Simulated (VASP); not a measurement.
# GeBr2 in VASP: single point with PBE+D3(BJ)

Aim: the single point of GeBr2 with PBE+D3(BJ).

All numbers are computed with VASP 6.6.1; they aren't measurements. Logs are shortened: lines on timing, memory, paths and dates and some standing lists are left out, and cuts for length are marked.

## 1. The cell of the first run

The cell holds a slab with vacuum, 3 atoms: a = 3.282 Å, b = 3.282 Å, c = 22.784 Å, α = 90.00°, β = 90.00°, γ = 120.00°.

## 2. Single point, PBE+D3(BJ)

Contents of INCAR:

```
  PREC = Accurate
  ENCUT = 410
  EDIFF = 1E-6
  ISMEAR = 0
  SIGMA = 0.05
  LREAL = False
  LASPH = True
  NELM = 120
  ALGO = Normal
  ISIF = 2
  LWAVE = False
  LCHARG = False
  LDIPOL = True
  IDIPOL = 3
  DIPOL = 0.5 0.5 0.500
  GGA = PE
  IVDW = 12
  NBANDS = 21
  GGA_COMPAT = False
  NELMDL = -8
```

Contents of KPOINTS:

```
Automatic mesh
0
Gamma
  12 12 1
```

Contents of POSCAR:

```
GeBr2
1.0
    3.2821152000      0.0000000000      0.0000000000
   -1.6410576000      2.8423951400      0.0000000000
    0.0000000000      0.0000000000     22.7837621595
Ge Br
1 2
Direct
    0.0000000000      0.0000000000      0.5000000000
    0.3333333300      0.6666666700      0.5610909239
    0.6666666700      0.3333333300      0.4389090761
```

Potentials or basis: VASP PAW PBE potentials, release 64 (Ge_d, Br).

Command:

```console
> cat potpaw_PBE.64/Ge_d/POTCAR potpaw_PBE.64/Br/POTCAR > POTCAR
> mpirun -np 1 vasp_std > vasp.out
```

OUTCAR:

```text
PREC = Accurate
   ENCUT = 410
   EDIFF = 1E-6
   ISMEAR = 0
   LREAL = False
   LASPH = True
   NELM = 120
   ISIF = 2
   GGA = PE
   IVDW = 12
   NELMDL = -8
 IVDW          = 12

 ion  position               nearest neighbor table
   1  0.000  0.000  0.500-   2 2.35   3 2.35   2 2.35   3 2.35   3 2.35   2 2.35
   2  0.333  0.667  0.561-   1 2.35   1 2.35   1 2.35
   3  0.667  0.333  0.439-   1 2.35   1 2.35   1 2.35

  LATTYP: Found a hexagonal cell.
 ALAT       =     3.2821152000
 C/A-ratio  =     6.9417923416

  Lattice vectors:

 A1 = (   3.2821152000,   0.0000000000,   0.0000000000)
 A2 = (  -1.6410576000,   2.8423951400,   0.0000000000)
 A3 = (   0.0000000000,   0.0000000000,  22.7837621595)

Analysis of symmetry for initial positions (statically):
=====================================================================
 Subroutine PRICEL returns:
 Original cell was already a primitive cell.

 Routine SETGRP: Setting up the symmetry group for a
 hexagonal supercell.

 Subroutine GETGRP returns: Found 12 space group operations
 (whereof 12 operations were pure point group operations)
 out of a pool of 24 trial point group operations.

The static configuration has the point symmetry D_3d.

Analysis of symmetry for dynamics (positions and initial velocities):
=====================================================================
 Subroutine PRICEL returns:
 Original cell was already a primitive cell.

 Routine SETGRP: Setting up the symmetry group for a
 hexagonal supercell.

 Subroutine GETGRP returns: Found 12 space group operations
 (whereof 12 operations were pure point group operations)
 out of a pool of 24 trial point group operations.

The dynamic configuration has the point symmetry D_3d.

 Subroutine INISYM returns: Found 12 space group operations
 (whereof 12 operations are pure point group operations),
 and found     1 'primitive' translations

----------------------------------------------------------------------------------------

                                     Primitive cell

  volume of cell :     212.5513

  direct lattice vectors                    reciprocal lattice vectors
     3.282115200  0.000000000  0.000000000     0.304681566  0.175907984  0.000000000
    -1.641057600  2.842395140  0.000000000     0.000000000  0.351815969  0.000000000
     0.000000000  0.000000000 22.783762160     0.000000000  0.000000000  0.043890908

  length of vectors
     3.282115200  3.282115199 22.783762160     0.351815969  0.351815969  0.043890908

  position of ions in fractional coordinates (direct lattice)
     0.000000000  0.000000000  0.500000000
     0.333333330  0.666666670  0.561090924
     0.666666670  0.333333330  0.438909076

  ion indices of the primitive-cell ions
   primitive index   ion index
                 1           1
                 2           2
                 3           3

----------------------------------------------------------------------------------------

 KPOINTS: Automatic mesh

Automatic generation of k-mesh.
 Grid dimensions read from file:
 generate k-points for:   12   12    1

 Generating k-lattice:

  Cartesian coordinates                     Fractional coordinates (reciprocal lattice)
     0.025390131  0.014658999  0.000000000     0.083333333  0.000000000  0.000000000
     0.000000000  0.029317997  0.000000000     0.000000000  0.083333333  0.000000000
     0.000000000  0.000000000  0.043890908     0.000000000  0.000000000  1.000000000

  Length of vectors
     0.029317997  0.029317997  0.043890908

  Shift w.r.t. Gamma in fractional coordinates (k-lattice)
     0.000000000  0.000000000  0.000000000

 Subroutine IBZKPT returns following result:
 ===========================================

 Found     19 irreducible k-points:

 Following reciprocal coordinates:
            Coordinates               Weight
  0.000000  0.000000  0.000000      1.000000
  0.083333  0.000000  0.000000      6.000000
  0.166667 -0.000000  0.000000      6.000000
  0.250000 -0.000000  0.000000      6.000000
  0.333333  0.000000  0.000000      6.000000
  0.416667  0.000000  0.000000      6.000000
[... 11 lines left out ...]
  0.333333  0.250000  0.000000     12.000000
  0.333333  0.333333  0.000000      2.000000
   k-points           NKPTS =     19   k-points in BZ     NKDIM =     19   number of bands    NBANDS=     21
   number of dos      NEDOS =    301   number of ions     NIONS =      3
   total plane-waves  NPLWV =  86400
   dimension x,y,z NGX =    24 NGY =   24 NGZ =  150
   dimension x,y,z NGXF=    48 NGYF=   48 NGZF=  300
   ions per type =               1   2
   NGX,Y,Z   is equivalent  to a cutoff of  12.16, 12.16, 10.95 a.u.
   NGXF,Y,Z  is equivalent  to a cutoff of  24.31, 24.31, 21.89 a.u.
 SYSTEM =  unknown system
   PREC   = accura    normal or accurate (medium, high low for compatibility)
   ISTART =      0    job   : 0-new  1-cont  2-samecut
   ICHARG =      2    charge: 1-file 2-atom 10-const
   ISPIN  =      1    spin polarized calculation?
   LNONCOLLINEAR =      F non collinear calculations
   LSORBIT =      F    spin-orbit coupling
   LASPH  =      T    aspherical Exc in radial PAW
   ENCUT  =  410.0 eV  30.13 Ry    5.49 a.u.   5.42  5.42 37.62*2*pi/ulx,y,z
   NELM   =    120;   NELMIN=  2; NELMDL= -8     # of ELM steps
   EDIFF  = 0.1E-05   stopping-criterion for ELM
   LREAL  =      F    real-space projection
   EDIFFG = 0.1E-04   stopping-criterion for IOM
   NSW    =      0    number of steps for IOM
   IBRION =     -1    ionic relax: 0-MD 1-quasi-New 2-CG
   NFREE  =      0    steps in history (QN), initial steepest desc. (CG)
   ISIF   =      2    stress and relaxation
   ISYM   =      2    0-nonsym 1-usesym 2-fastsym
   POTIM  = 0.5000    time-step for ionic-motion
   TEBEG  =    0.0;   TEEND  =   0.0 temperature during run
   PSTRESS=    0.0 pullay stress
   NELECT =      28.0000    total number of electrons
   NUPDOWN=      -1.0000    fix difference up-down
   EMIN   =  10.00;   EMAX   =-10.00  energy-range for DOS
   EFERMI =   0.00;   METHOD = LEGACY
   ISMEAR =     0;   SIGMA  =   0.05  broadening in eV -4-tet -1-fermi 0-gaus
   EFERMI_NEDOS =   21; number of points for ismear=-14 and -15
   IALGO  =     38    algorithm
   IMIX   =      4    mixing-type and parameters
     AMIX     =   0.40;   BMIX     =  1.00
     AMIX_MAG =   1.60;   BMIX_MAG =  1.00
  volume/ion in A,a.u.               =      70.85       478.12
  Fermi-wavevector in a.u.,A,eV,Ry     =   0.832990  1.574122  9.440698  0.693872
  Thomas-Fermi vector in A             =   1.946138
   LORBIT       =      0    0 simple, 1 ext, 2 COOP (PROOUT), +10 PAW based schemes
   GGA     = PE    functional components
   LHFCALC =     F    Hartree Fock is set to
   AEXX    =    0.0000 exact exchange contribution
   IVDW    =    12    specifies the selected vdW correction
   LEPSILON=     F    determine dielectric tensor
   LRPA    =     F    only Hartree local field effects (RPA)
 non-spin polarized calculation
 Gauss-broadening in eV      SIGMA  =   0.05
  energy-cutoff  :      410.00
  volume of cell :      212.55
 maximum number of plane-waves:      4095
 NGX is ok and might be reduce to    24
   NGX = 11   NGY = 11   NGZ = 75

 dipolmoment           0.000000      0.000000      0.000000 electrons x Angstroem

 number of electron      27.9999995 magnetization

 dipolmoment           0.000000      0.000000     -0.000000 electrons x Angstroem

 Free energy of the ion-electron system (eV)
  ---------------------------------------------------
  ext. energy  EPLUGINS =         0.00000000
  ---------------------------------------------------
  free energy    TOTEN  =        -4.64799501 eV

  energy without entropy =       -4.64799501  energy(sigma->0) =       -4.64799501

 E-fermi :   0.2728     XC(G=0):  -3.2911

 val. band max:       -0.0226332831   @ k =   0.0833   0.0833   0.0000
 cond. band min:       0.9730418445   @ k =   0.0000   0.0000   0.0000
 fundamental gap:      0.9956751275
 Fermi energy:         0.2727814363

 k-point     1 :       0.0000    0.0000    0.0000
  band No.  band energies     occupation
      1     -26.0546      2.00000
      2     -26.0546      2.00000
      3     -26.0148      2.00000
      4     -25.9867      2.00000
      5     -25.9867      2.00000
      6     -20.9479      2.00000
[... 13 lines left out ...]
     20       3.1748      0.00000
     21       3.8104      0.00000

 k-point     2 :       0.0833    0.0000    0.0000
  band No.  band energies     occupation
      1     -26.0610      2.00000
      2     -26.0527      2.00000
      3     -26.0125      2.00000
      4     -25.9882      2.00000
      5     -25.9854      2.00000
      6     -20.8504      2.00000
[... 13 lines left out ...]
     20       3.3640      0.00000
     21       3.9085      0.00000

 k-point     3 :       0.1667   -0.0000    0.0000
  band No.  band energies     occupation
      1     -26.0792      2.00000
      2     -26.0484      2.00000
      3     -26.0069      2.00000
      4     -25.9910      2.00000
      5     -25.9812      2.00000
      6     -20.5634      2.00000
[... 13 lines left out ...]
     20       3.8500      0.00000
     21       4.2404      0.00000

 k-point     4 :       0.2500   -0.0000    0.0000
  band No.  band energies     occupation
      1     -26.1045      2.00000
      2     -26.0445      2.00000
      3     -26.0050      2.00000
      4     -25.9888      2.00000
      5     -25.9735      2.00000
      6     -20.1064      2.00000
[... 13 lines left out ...]
     20       4.1831      0.00000
     21       4.6524      0.00000

 k-point     5 :       0.3333    0.0000    0.0000
  band No.  band energies     occupation
      1     -26.1296      2.00000
      2     -26.0425      2.00000
      3     -26.0085      2.00000
      4     -25.9809      2.00000
      5     -25.9638      2.00000
      6     -19.5270      2.00000
[... 13 lines left out ...]
     20       4.8168      0.00000
     21       5.2131      0.00000

 k-point     6 :       0.4167    0.0000    0.0000
  band No.  band energies     occupation
      1     -26.1478      2.00000
      2     -26.0420      2.00000
      3     -26.0120      2.00000
      4     -25.9743      2.00000
      5     -25.9556      2.00000
      6     -18.9354      2.00000
[... 13 lines left out ...]
     20       5.8242      0.00000
     21       6.3273      0.00000

 k-point     7 :       0.5000   -0.0000    0.0000
  band No.  band energies     occupation
      1     -26.1544      2.00000
      2     -26.0419      2.00000
      3     -26.0134      2.00000
      4     -25.9719      2.00000
      5     -25.9525      2.00000
      6     -18.6190      2.00000
[... 13 lines left out ...]
     20       6.5399      0.00000
     21       6.8473      0.00000
[... 171 lines left out ...]
      1     -26.1340      2.00000
      2     -26.0603      2.00000
      3     -26.0020      2.00000
      4     -25.9783      2.00000
      5     -25.9608      2.00000
      6     -18.7261      2.00000
[... 13 lines left out ...]
     20       6.1659      0.00000
     21       6.7041      0.00000

 k-point    16 :       0.4167    0.1667    0.0000
  band No.  band energies     occupation
      1     -26.1380      2.00000
      2     -26.0617      2.00000
      3     -26.0030      2.00000
      4     -25.9734      2.00000
      5     -25.9615      2.00000
      6     -18.4208      2.00000
[... 13 lines left out ...]
     20       6.8661      0.00000
     21       7.0627      0.00000

 k-point    17 :       0.2500    0.2500    0.0000
  band No.  band energies     occupation
      1     -26.1242      2.00000
      2     -26.0695      2.00000
      3     -25.9931      2.00000
      4     -25.9864      2.00000
      5     -25.9627      2.00000
      6     -18.7560      2.00000
[... 13 lines left out ...]
     20       5.5737      0.00000
     21       6.2034      0.00000

 k-point    18 :       0.3333    0.2500    0.0000
  band No.  band energies     occupation
      1     -26.1215      2.00000
      2     -26.0801      2.00000
      3     -25.9917      2.00000
      4     -25.9784      2.00000
      5     -25.9679      2.00000
      6     -18.3047      2.00000
[... 13 lines left out ...]
     20       6.5662      0.00000
     21       7.2924      0.00000

 k-point    19 :       0.3333    0.3333    0.0000
  band No.  band energies     occupation
      1     -26.1021      2.00000
      2     -26.1021      2.00000
      3     -25.9795      2.00000
      4     -25.9795      2.00000
      5     -25.9779      2.00000
      6     -18.0018      2.00000
[... 13 lines left out ...]
     20       7.0025      0.00000
     21       7.1997      0.00000

------------------------ aborting loop because EDIFF is reached ----------------------------------------

 vacuum level on the upper side and lower side of the slab       (xc-potential included)        -0.005        -0.005

 Edisp (eV)   -0.84702

 E8    (eV) :    -0.3719

  FORCE on cell =-STRESS in cart. coord.  units (eV):
  Direction    XX          YY          ZZ          XY          YZ          ZX
  --------------------------------------------------------------------------------------
  -------------------------------------------------------------------------------------
  Total      20.82230    20.82230    16.82097     0.00000     0.00000     0.00000
  in kB     156.95518   156.95518   126.79376     0.00000     0.00000     0.00000
  external pressure =      146.90 kB  Pullay stress =        0.00 kB

 VOLUME and BASIS-vectors are now :
 -----------------------------------------------------------------------------
  energy-cutoff  :      410.00
  volume of cell :      212.55
      direct lattice vectors                 reciprocal lattice vectors
     3.282115200  0.000000000  0.000000000     0.304681566  0.175907984  0.000000000
    -1.641057600  2.842395140  0.000000000     0.000000000  0.351815969  0.000000000
     0.000000000  0.000000000 22.783762160     0.000000000  0.000000000  0.043890908

 POSITION                                       TOTAL-FORCE (eV/Angst)
 -----------------------------------------------------------------------------------
      0.00000      0.00000     11.39188         0.000000      0.000000      0.000000
     -0.00000      1.89493     12.78376         0.000000      0.000000      6.073894
      1.64106      0.94747     10.00000        -0.000000     -0.000000     -6.073894
 -----------------------------------------------------------------------------------
    total drift:                               -0.000000      0.000000     -0.000000

  FREE ENERGIE OF THE ION-ELECTRON SYSTEM (eV)
  ---------------------------------------------------
  free  energy   TOTEN  =        -5.4950194424 eV

  energy  without entropy=       -5.4950194424  energy(sigma->0) =       -5.49501944

 vacuum level on the upper side and lower side of the slab         2.967         2.967
```

Wall time 89 s (1 thread of Intel Xeon 8481C, shared host); peak memory 0.3 GiB.

Results:

| Property | Result |
| --- | --- |
| Free energy | -5.4950 eV |
| Largest force | 6.074 eV/Å |
| Band gap on the k mesh | 1.00 eV (least direct gap 1.61 eV) |
| Dispersion energy per atom | -0.282 eV |

Forces on the atoms (eV/Å):
```
Ge   0.000  0.000  0.000
Br   0.000  0.000  6.074
Br   0.000  0.000 -6.074
```
